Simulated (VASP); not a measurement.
A run of VASP 6.6.1 is set up as follows.

INCAR

```
PREC = Accurate ; ENCUT = 600
EDIFF = 1E-6 ; ISMEAR = 0
SIGMA = 0.1 ; LREAL = False
LASPH = True ; NELM = 200
ALGO = Normal ; ISIF = 2
LWAVE = False ; LCHARG = False
ISPIN = 2 ; MAGMOM = 0 3 3 3 3 3 0 0 0 0 0 0
LORBIT = 11 ; LMAXMIX = 4
GGA = PE ; NBANDS = 62
GGA_COMPAT = False
```

File KPOINTS:

```
Automatic mesh
0
Gamma
  6 6 1
```

POSCAR

```
AlCr5N6
1.0
    2.9261968269     -0.0000000027      0.0000000000
   -1.4630984111      2.5341607899      0.0000000000
    0.0000000000      0.0000000000     14.2728782125
Al Cr N
1 5 6
Direct
    0.0000000000      0.0000000000      0.5000000000
    0.3333333333      0.6666666667      0.8367549076
    0.6666666667      0.3333333333      0.6681720506
    0.3333333333      0.6666666667      0.3318279494
    0.6666666667      0.3333333333      0.1632450924
    0.0000000000      0.0000000000      0.0000000000
    0.0000000000      0.0000000000      0.7493242347
    0.3333333333      0.6666666667      0.5800331188
    0.6666666667      0.3333333333      0.4199668812
    0.0000000000      0.0000000000      0.2506757653
    0.3333333333      0.6666666667      0.0835012211
    0.6666666667      0.3333333333      0.9164987789
```

Potentials or basis: VASP PAW PBE potentials, release 64 (Al, Cr_pv, N).

Launch:

```sh
$ cat potpaw_PBE.64/Al/POTCAR potpaw_PBE.64/Cr_pv/POTCAR potpaw_PBE.64/N/POTCAR > POTCAR
$ mpirun -np 1 vasp_std > vasp.out
```

Question: Predict the site moments.

Answer: Al +0.01; Cr +2.30, +2.56, +2.13 (each value once); N -0.01, +0.01, -0.05 (each value once) μB.

Question: Estimate the pressure.

Answer: 0.3 GPa.

Forces on the atoms (eV/Å):
```
Al   0.000  0.000  0.000
Cr   0.000  0.000 -0.008
Cr   0.000  0.000 -0.001
Cr   0.000  0.000  0.001
Cr   0.000  0.000  0.008
Cr   0.000  0.000  0.000
N    0.000  0.000  0.009
N    0.000  0.000 -0.040
N    0.000  0.000  0.040
N    0.000  0.000 -0.009
N    0.000  0.000 -0.005
N    0.000  0.000  0.005
```

Caveat: the k points lie up to 0.44 Å⁻¹ apart; the run started ferromagnetic, and an antiferromagnetic order may lie lower in energy.

Run time: the PBE single point behind this (12 atoms in its input) took 5 min of wall time on one MPI rank of virtual AMD Turin. The host was shared with other jobs, which can slow a run.
